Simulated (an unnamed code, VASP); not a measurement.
# Two plane-wave programs on SeF

```xyz
2
Lattice="0.0000 2.6004 2.6004 2.6004 0.0000 2.6004 2.6004 2.6004 0.0000" Properties=species:S:1:pos:R:3 pbc="T T T"
F     0.0000    0.0000    0.0000
Se    2.6004    2.6004    2.6004
```

Alike in both runs: functional PBE; k mesh 6 × 6 × 6; occupations fermi-dirac, width 0.0132 eV; no spin polarisation.

The unnamed code relaxed the structure, and its values are those at the end. VASP's run is a single point on that final structure, the one shown.

|  | VASP | unnamed code |
| --- | --- | --- |
| version | VASP 6.6.1 | unnamed code |
| potentials or method | VASP PAW PBE potentials, release 64 (F, Se), cutoff 600 eV | PAW plane waves |
| valence electrons in the cell | 13 | 23 |

VASP gave:

- gap on the k mesh at the Fermi level (eV): none
- pressure (GPa): -0.2

**Question.** Estimate the unnamed code's values.

**Answer.** gap on the k mesh at the Fermi level (eV): none; pressure (GPa): 0.0.

A gap of «none» marks a metal or a gap that the smearing closes. VASP's potentials hold 13 valence electrons a cell and the unnamed code's 23, so a difference there can come from the potentials and not from the codes.

Cost of the runs:

|  | unnamed code | VASP |
| --- | --- | --- |
| wall time | 5.5 s | not given |
| run on | 1 thread | 1 core |
| processor | Arm Neoverse V2 | Intel Xeon Platinum 8259CL (Skylake/Cascade Lake) |
| launch command | `dft run input.yaml --threads 1 --pin off --max-ram 2560MiB --backend cpu --events-out ev --progress --plain --runs-dir out` | `mpirun -np 1 vasp_std > vasp.out` |

Each run was timed once on a shared host, so it is rough. The unnamed code's time covers its whole relaxation, of 8 steps. The unnamed code was a development build. These times show the scale of the cost.
